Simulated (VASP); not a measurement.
# BN (P6_3mc) in VASP: a series of runs

BN is run at these levels: LDA; tasks: single point.

All numbers are computed with VASP 6.6.1; they aren't measurements. Logs are shortened: lines on timing, memory, paths and dates and some standing lists are left out, and cuts for length are marked.

### Step 1. The cell of the first run

It takes space group P6_3mc (No. 186, hexagonal). The conventional cell has a = 2.536 Å, b = 2.536 Å, c = 4.199 Å, α = 90.00°, β = 90.00°, γ = 120.00°. B (site symmetry 3m) has 4 N at 1.56 to 1.57 Å within 2.1 Å. N (site symmetry 3m) has 4 B at 1.56 to 1.57 Å within 2.1 Å.

### Step 2. Single point, LDA

Input file INCAR:

```
ALGO     = Normal         # electronic algorithm
EDIFF    = 1E-6           # SCF threshold, eV
ENCUT    = 600            # plane-wave cutoff, eV
GGA_COMPAT= False        
ISIF     = 2              # what is computed and relaxed
ISMEAR   = 0              # smearing method
LASPH    = True           # aspherical terms in the spheres
LCHARG   = False          # write CHGCAR
LREAL    = False          # projectors in reciprocal space
LWAVE    = False          # write WAVECAR
NBANDS   = 16             # bands
NELM     = 120            # most SCF steps
PREC     = Accurate       # precision mode
SIGMA    = 0.01           # smearing width, eV
```

Input file KPOINTS:

```
k-points
0
Gamma
  4 4 2
```

Input file POSCAR:

```
BN
1.0
    2.5360000000      0.0000000000      0.0000000000
   -1.2680000000      2.1962400000      0.0000000000
    0.0000000000      0.0000000000      4.1990000000
B N
2 2
Direct
    0.6666666667      0.3333333333      0.0000000000
    0.3333333333      0.6666666667      0.5000000000
    0.6666666667      0.3333333333      0.3750000000
    0.3333333333      0.6666666667      0.8750000000
```

Potentials or basis: VASP PAW LDA potentials, release 64 (B, N).

Launch:

```sh
$ cat potpaw_LDA.64/B/POTCAR potpaw_LDA.64/N/POTCAR > POTCAR
$ mpirun -np 1 vasp_std > vasp.out
```

OUTCAR:

```text
EDIFF = 1E-6
   ENCUT = 600
   ISIF = 2
   ISMEAR = 0
   LASPH = True
   LREAL = False
   NELM = 120
   PREC = Accurate

 ion  position               nearest neighbor table
   1  0.667  0.333  0.000-   4 1.56   4 1.56   4 1.56   3 1.57
   2  0.333  0.667  0.500-   3 1.56   3 1.56   3 1.56   4 1.57
   3  0.667  0.333  0.375-   2 1.56   2 1.56   2 1.56   1 1.57
   4  0.333  0.667  0.875-   1 1.56   1 1.56   1 1.56   2 1.57

  LATTYP: Found a hexagonal cell.
 ALAT       =     2.5360000000
 C/A-ratio  =     1.6557570978

  Lattice vectors:

 A1 = (   2.5360000000,   0.0000000000,   0.0000000000)
 A2 = (  -1.2680000000,   2.1962400000,   0.0000000000)
 A3 = (   0.0000000000,   0.0000000000,   4.1990000000)

Analysis of symmetry for initial positions (statically):
=====================================================================
 Subroutine PRICEL returns:
 Original cell was already a primitive cell.

 Routine SETGRP: Setting up the symmetry group for a
 hexagonal supercell.

 Subroutine GETGRP returns: Found 12 space group operations
 (whereof  6 operations were pure point group operations)
 out of a pool of 24 trial point group operations.

The static configuration has the point symmetry C_3v.
 The point group associated with its full space group is C_6v.

Analysis of symmetry for dynamics (positions and initial velocities):
=====================================================================
 Subroutine PRICEL returns:
 Original cell was already a primitive cell.

 Routine SETGRP: Setting up the symmetry group for a
 hexagonal supercell.

 Subroutine GETGRP returns: Found 12 space group operations
 (whereof  6 operations were pure point group operations)
 out of a pool of 24 trial point group operations.

The dynamic configuration has the point symmetry C_3v.
 The point group associated with its full space group is C_6v.

 Subroutine INISYM returns: Found 12 space group operations
 (whereof  6 operations are pure point group operations),
 and found     1 'primitive' translations

----------------------------------------------------------------------------------------

                                     Primitive cell

  volume of cell :      23.3870

  direct lattice vectors                    reciprocal lattice vectors
     2.536000000  0.000000000  0.000000000     0.394321767  0.227661822  0.000000000
    -1.268000000  2.196240000  0.000000000     0.000000000  0.455323644  0.000000000
     0.000000000  0.000000000  4.199000000     0.000000000  0.000000000  0.238151941

  length of vectors
     2.536000000  2.535999633  4.199000000     0.455323578  0.455323644  0.238151941

  position of ions in fractional coordinates (direct lattice)
     0.666666667  0.333333333  0.000000000
     0.333333333  0.666666667  0.500000000
     0.666666667  0.333333333  0.375000000
     0.333333333  0.666666667  0.875000000

  ion indices of the primitive-cell ions
   primitive index   ion index
                 1           1
                 2           2
                 3           3
                 4           4

----------------------------------------------------------------------------------------

 KPOINTS: k-points

Automatic generation of k-mesh.
 Grid dimensions read from file:
 generate k-points for:    4    4    2

 Generating k-lattice:

  Cartesian coordinates                     Fractional coordinates (reciprocal lattice)
     0.098580442  0.056915456  0.000000000     0.250000000  0.000000000  0.000000000
     0.000000000  0.113830911  0.000000000     0.000000000  0.250000000  0.000000000
     0.000000000  0.000000000  0.119075970     0.000000000  0.000000000  0.500000000

  Length of vectors
     0.113830895  0.113830911  0.119075970

  Shift w.r.t. Gamma in fractional coordinates (k-lattice)
     0.000000000  0.000000000  0.000000000

 Subroutine IBZKPT returns following result:
 ===========================================

 Found      8 irreducible k-points:

 Following reciprocal coordinates:
            Coordinates               Weight
  0.000000  0.000000  0.000000      1.000000
  0.250000 -0.000000  0.000000      6.000000
  0.500000 -0.000000  0.000000      3.000000
  0.250000  0.250000  0.000000      6.000000
  0.000000  0.000000  0.500000      1.000000
  0.250000 -0.000000  0.500000      6.000000
  0.500000 -0.000000  0.500000      3.000000
  0.250000  0.250000  0.500000      6.000000
   k-points           NKPTS =      8   k-points in BZ     NKDIM =      8   number of bands    NBANDS=     16
   number of dos      NEDOS =    301   number of ions     NIONS =      4
   total plane-waves  NPLWV =  14400
   dimension x,y,z NGX =    20 NGY =   20 NGZ =   36
   dimension x,y,z NGXF=    40 NGYF=   40 NGZF=   72
   ions per type =               2   2
   NGX,Y,Z   is equivalent  to a cutoff of  13.11, 13.11, 14.25 a.u.
   NGXF,Y,Z  is equivalent  to a cutoff of  26.22, 26.22, 28.51 a.u.
 SYSTEM =  unknown system
   PREC   = accura    normal or accurate (medium, high low for compatibility)
   ISTART =      0    job   : 0-new  1-cont  2-samecut
   ICHARG =      2    charge: 1-file 2-atom 10-const
   ISPIN  =      1    spin polarized calculation?
   LNONCOLLINEAR =      F non collinear calculations
   LSORBIT =      F    spin-orbit coupling
   LASPH  =      T    aspherical Exc in radial PAW
   ENCUT  =  600.0 eV  44.10 Ry    6.64 a.u.   5.07  5.07  8.39*2*pi/ulx,y,z
   NELM   =    120;   NELMIN=  2; NELMDL= -5     # of ELM steps
   EDIFF  = 0.1E-05   stopping-criterion for ELM
   LREAL  =      F    real-space projection
   EDIFFG = 0.1E-04   stopping-criterion for IOM
   NSW    =      0    number of steps for IOM
   IBRION =     -1    ionic relax: 0-MD 1-quasi-New 2-CG
   NFREE  =      0    steps in history (QN), initial steepest desc. (CG)
   ISIF   =      2    stress and relaxation
   ISYM   =      2    0-nonsym 1-usesym 2-fastsym
   POTIM  = 0.5000    time-step for ionic-motion
   TEBEG  =    0.0;   TEEND  =   0.0 temperature during run
   PSTRESS=    0.0 pullay stress
   NELECT =      16.0000    total number of electrons
   NUPDOWN=      -1.0000    fix difference up-down
   EMIN   =  10.00;   EMAX   =-10.00  energy-range for DOS
   EFERMI =   0.00;   METHOD = LEGACY
   ISMEAR =     0;   SIGMA  =   0.01  broadening in eV -4-tet -1-fermi 0-gaus
   EFERMI_NEDOS =   21; number of points for ismear=-14 and -15
   IALGO  =     38    algorithm
   IMIX   =      4    mixing-type and parameters
     AMIX     =   0.40;   BMIX     =  1.00
     AMIX_MAG =   1.60;   BMIX_MAG =  1.00
  volume/ion in A,a.u.               =       5.85        39.46
  Fermi-wavevector in a.u.,A,eV,Ry     =   1.442524  2.725976 28.312048  2.080877
  Thomas-Fermi vector in A             =   2.561035
   LORBIT       =      0    0 simple, 1 ext, 2 COOP (PROOUT), +10 PAW based schemes
   GGA     = CA    functional components
   LHFCALC =     F    Hartree Fock is set to
   AEXX    =    0.0000 exact exchange contribution
   IVDW    =     0    specifies the selected vdW correction
   LEPSILON=     F    determine dielectric tensor
   LRPA    =     F    only Hartree local field effects (RPA)
 non-spin polarized calculation
 Gauss-broadening in eV      SIGMA  =   0.01
  energy-cutoff  :      600.00
  volume of cell :       23.39
 maximum number of plane-waves:       786
   NGX = 11   NGY = 11   NGZ = 17

 number of electron      16.0000001 magnetization

 Free energy of the ion-electron system (eV)
  ---------------------------------------------------
  ext. energy  EPLUGINS =         0.00000000
  ---------------------------------------------------
  free energy    TOTEN  =       -38.67661352 eV

  energy without entropy =      -38.67661352  energy(sigma->0) =      -38.67661352

 E-fermi :   7.8217     XC(G=0): -13.1420

 val. band max:        7.6892819504   @ k =   0.0000   0.0000   0.0000
 cond. band min:      13.7710054303   @ k =   0.2500   0.2500   0.0000
 fundamental gap:      6.0817234800
 Fermi energy:         7.8216566776

 k-point     1 :       0.0000    0.0000    0.0000
  band No.  band energies     occupation
      1     -12.6774      2.00000
      2      -8.4165      2.00000
      3      -3.3581      2.00000
      4       5.5433      2.00000
      5       5.5433      2.00000
      6       7.4322      2.00000
[... 8 lines left out ...]
     15      19.5239      0.00000
     16      23.7802      0.00000

 k-point     2 :       0.2500   -0.0000    0.0000
  band No.  band energies     occupation
      1     -11.3288      2.00000
      2      -7.4580      2.00000
      3      -2.0360      2.00000
      4       1.1960      2.00000
      5       3.8214      2.00000
      6       3.9437      2.00000
[... 8 lines left out ...]
     15      22.6127      0.00000
     16      23.0818      0.00000

 k-point     3 :       0.5000   -0.0000    0.0000
  band No.  band energies     occupation
      1      -8.4643      2.00000
      2      -7.2046      2.00000
      3      -1.8552      2.00000
      4      -0.1626      2.00000
      5       0.7371      2.00000
      6       2.6326      2.00000
[... 8 lines left out ...]
     15      24.0377      0.00000
     16      25.4545      0.00000

 k-point     4 :       0.2500    0.2500    0.0000
  band No.  band energies     occupation
      1      -8.9307      2.00000
      2      -6.6007      2.00000
      3      -0.6412      2.00000
      4      -0.3515      2.00000
      5       0.3120      2.00000
      6       1.9822      2.00000
[... 8 lines left out ...]
     15      22.6539      0.00000
     16      24.1833      0.00000

 k-point     5 :       0.0000    0.0000    0.5000
  band No.  band energies     occupation
      1     -11.2034      2.00000
      2     -11.2034      2.00000
      3       1.9504      2.00000
      4       1.9504      2.00000
      5       6.4994      2.00000
      6       6.4994      2.00000
[... 8 lines left out ...]
     15      20.9908      0.00000
     16      20.9908      0.00000

 k-point     6 :       0.2500   -0.0000    0.5000
  band No.  band energies     occupation
      1      -9.9353      2.00000
      2      -9.9353      2.00000
      3       1.4021      2.00000
      4       1.4021      2.00000
      5       3.5494      2.00000
      6       3.5494      2.00000
[... 8 lines left out ...]
     15      22.5828      0.00000
     16      22.5828      0.00000

 k-point     7 :       0.5000   -0.0000    0.5000
  band No.  band energies     occupation
      1      -7.7089      2.00000
      2      -7.7089      2.00000
      3      -2.4251      2.00000
      4      -2.4251      2.00000
      5       3.8604      2.00000
      6       3.8604      2.00000
[... 8 lines left out ...]
     15      24.1047      0.00000
     16      24.1047      0.00000

 k-point     8 :       0.2500    0.2500    0.5000
  band No.  band energies     occupation
      1      -7.8905      2.00000
      2      -7.8905      2.00000
      3      -0.9142      2.00000
      4      -0.9142      2.00000
      5       1.3375      2.00000
      6       1.3375      2.00000
[... 8 lines left out ...]
     15      23.2870      0.00000
     16      23.2870      0.00000

------------------------ aborting loop because EDIFF is reached ----------------------------------------

  FORCE on cell =-STRESS in cart. coord.  units (eV):
  Direction    XX          YY          ZZ          XY          YZ          ZX
  --------------------------------------------------------------------------------------
  -------------------------------------------------------------------------------------
  Total       -0.6375427     -0.6375424     -0.9084915      0.0000000      0.0000000      0.0000000
  in kB      -43.6762075    -43.6761906    -62.2381304      0.0000000      0.0000000      0.0000000
  external PRESSURE =     -49.8635095 kB  Pullay stress =       0.0000000 kB

 VOLUME and BASIS-vectors are now :
 -----------------------------------------------------------------------------
  energy-cutoff  :      600.00
  volume of cell :       23.39
      direct lattice vectors                 reciprocal lattice vectors
     2.536000000  0.000000000  0.000000000     0.394321767  0.227661822  0.000000000
    -1.268000000  2.196240000  0.000000000     0.000000000  0.455323644  0.000000000
     0.000000000  0.000000000  4.199000000     0.000000000  0.000000000  0.238151941

 POSITION                                       TOTAL-FORCE (eV/Angst)
 -----------------------------------------------------------------------------------
      1.26800      0.73208      0.00000        -0.000000     -0.000000     -0.047877
     -0.00000      1.46416      2.09950        -0.000000      0.000000     -0.047877
      1.26800      0.73208      1.57462        -0.000000     -0.000000      0.047877
     -0.00000      1.46416      3.67413         0.000000      0.000000      0.047877
 -----------------------------------------------------------------------------------
    total drift:                                0.000000      0.000000     -0.000619

  FREE ENERGIE OF THE ION-ELECTRON SYSTEM (eV)
  ---------------------------------------------------
  free  energy   TOTEN  =       -38.6766135212 eV

  energy  without entropy=      -38.6766135212  energy(sigma->0) =      -38.67661352
```

It took 5 s on 1 thread of Intel Xeon (Emerald Rapids), shared host; peak memory 0.12 GiB.

Results:

```yaml
Free_energy: -38.6766 eV
Pressure: -5.0 GPa
Largest_force: 0.048 eV/Å
Band_gap_on_the_k_mesh: 6.08 eV (least direct gap 8.28 eV)
```

Forces in eV/Å, atoms in the order of the input:
```
B    0.000  0.000 -0.048
B    0.000  0.000 -0.048
N    0.000  0.000  0.048
N    0.000  0.000  0.048
```

Caveat: the k points lie up to 0.75 Å⁻¹ apart. A k mesh can miss the band edges.

### Step 3. Single point, LDA

Input file INCAR:

```
SYSTEM = BN
ALGO = Normal
EDIFF = 1E-6
ENCUT = 600
GGA_COMPAT = .FALSE.
ISIF = 2
ISMEAR = 0
LASPH = .TRUE.
LCHARG = .TRUE.
LELF = .TRUE.
LREAL = .FALSE.
LVHAR = .TRUE.
LWAVE = .FALSE.
NBANDS = 16
NELM = 120
PREC = Accurate
SIGMA = 0.01
```

Input file KPOINTS:

```
k-points
0
G
  9 9 5
  0 0 0
```

POSCAR is that of step 2.

Potentials or basis: VASP PAW LDA potentials, release 64 (B, N).

Launch:

```sh
$ cat potpaw_LDA.64/B/POTCAR potpaw_LDA.64/N/POTCAR > POTCAR
$ mpirun -np 1 vasp_std > vasp.out
```

Wall time 12 s (1 thread of Intel Xeon 8481C, shared host); peak memory 0.13 GiB.

It converged, with:

- Free energy: -38.7557 eV
- Pressure: -5.5 GPa
- Largest force: 0.050 eV/Å
- Band gap on the k mesh: 4.97 eV (least direct gap 8.22 eV)

Forces on the atoms (eV/Å):
```
B    0.000  0.000  0.050
B    0.000  0.000  0.050
N    0.000  0.000 -0.050
N    0.000  0.000 -0.050
```

Stress tensor (GPa, compression positive):
```
-5.22  0.00  0.00
 0.00 -5.22  0.00
 0.00  0.00 -6.03
```

Levels at points of the mesh, in eV from the valence-band top:
```tsv
k point	band 5	band 6	band 7	band 8	band 9	band 10	band 11	band 12
(0.00, 0.00, 0.00)	-2.14	-0.25	0.00	0.00	8.30	8.30	8.51	9.76
```

Caveat: the cell stands under tension. Expect the measured gap to be larger: semilocal functionals such as LDA lack the derivative discontinuity.

### Step 4. Single point, LDA

Input file INCAR:

```
SYSTEM = BN
  PREC = Accurate
  ENCUT = 600
  EDIFF = 1E-6
  ISMEAR = 0
  SIGMA = 0.01
  LREAL = .False.
  LASPH = .True.
  NELM = 120
  ALGO = Normal
  ISIF = 2
  LWAVE = .False.
  LCHARG = .True.
  LELF = .True.
  LVHAR = .True.
  NBANDS = 16
  GGA_COMPAT = .False.
```

Input file KPOINTS:

```
regular mesh
0
Gamma
  7 7 4
  0 0 0
```

POSCAR is that of step 3.

Launch:

```sh
$ cat potpaw_LDA.64/B/POTCAR potpaw_LDA.64/N/POTCAR > POTCAR
$ mpirun -np 1 vasp_std > vasp.out
```

It took 5.8 s on 1 thread of Intel Xeon 8481C, shared host; peak memory 0.13 GiB.

It converged, with:

| Property | Result |
| --- | --- |
| Free energy | -38.7548 eV |
| Pressure | -5.5 GPa |
| Largest force | 0.048 eV/Å |
| Band gap on the k mesh | 5.37 eV (least direct gap 8.24 eV) |

Forces in eV/Å, atoms in the order of the input:
```
B    0.000  0.000  0.048
B    0.000  0.000  0.048
N    0.000  0.000 -0.048
N    0.000  0.000 -0.048
```

Stress tensor (GPa, compression positive):
```
-5.20  0.00  0.00
 0.00 -5.20  0.00
 0.00  0.00 -6.05
```

Levels at points of the mesh, in eV from the valence-band top:
| k point | band 6 | band 7 | band 8 | band 9 | band 10 | band 11 |
| --- | --- | --- | --- | --- | --- | --- |
| (0.00, 0.00, 0.00) | -0.25 | 0.00 | 0.00 | 8.30 | 8.30 | 8.51 |
| (0.00, 0.00, 0.50) | -1.19 | -1.19 | -1.19 | 9.57 | 9.57 | 9.86 |

Caveat: the cell stands under tension.

### Step 5. The runs side by side

```csv
k mesh,gap on the mesh (eV),pressure (GPa),largest force (eV/Å)
4 × 4 × 2,6.08,-5.0,0.05
9 × 9 × 5,4.97,-5.5,0.05
7 × 7 × 4,5.37,-5.5,0.05
```

Alike in all rows: task single point; level LDA; potentials or basis VASP PAW LDA potentials, release 64 (B, N); no spin polarisation; cell as given; cutoff (eV) 600; smearing gaussian 0.01 eV.

Caveats: some runs use coarse meshes; the cell stands under tension (at least some runs).

Total energies depend on the potentials used, so only differences within one code and one set of settings carry meaning.
